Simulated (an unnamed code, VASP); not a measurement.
**One calculation of CdS, two programs**

```
Cd S
1.0
     0.00000    2.52285    2.52285
     2.52285    0.00000    2.52285
     2.52285    2.52285    0.00000
Cd S
1 1
Direct
  0.00000 0.00000 0.00000
  0.50000 0.50000 0.50000
```

Alike in both runs: task relaxation of cell and atoms; functional LDA; k mesh 14 × 14 × 14; occupations fermi-dirac, width 0.05 eV; no spin polarisation.

|  | VASP | unnamed code |
| --- | --- | --- |
| version | VASP 6.6.1 | unnamed code |
| potentials or method | VASP PAW LDA potentials, release 64 (Cd_sv_GW, S) | PAW with the unnamed code's default frozen-core files, scalar-relativistic |
| plane-wave cutoff (eV) | 630 | 420 |
| valence electrons in the cell | 26 | 26 |

VASP gave:

- relaxed volume (Å³/atom): 18.88
- relaxed length of the cell vector where the two differ most in proportion (Å): 3.766

**Question.** Estimate the unnamed code's values.

**Answer.** Relaxed volume (Å³/atom): 19.03; relaxed length of the cell vector where the two differ most in proportion (Å): 3.776.

LDA's correlation is that of Perdew and Zunger in VASP and of Perdew and Wang (1992) in the unnamed code.

Noted on VASP's run: the volume moved by over 15 %.

How long it took:

|  | VASP | unnamed code |
| --- | --- | --- |
| wall time | not given | 13 s |
| run on | 1 core | 1 thread |
| processor | AMD EPYC 9R45 (Zen 5) | Arm Neoverse V2 |
| launch command | `mpirun -np 1 vasp_std > vasp.out` | `dft run input.yaml --threads 1 --pin off --max-ram 2048MiB --backend cpu --events-out ev --progress --plain --runs-dir out` |

Each time is that of a single run on a host shared with other jobs, which can slow it. The unnamed code's time covers its whole relaxation, of 7 steps. The unnamed code was a development build. These times show the scale of the cost.
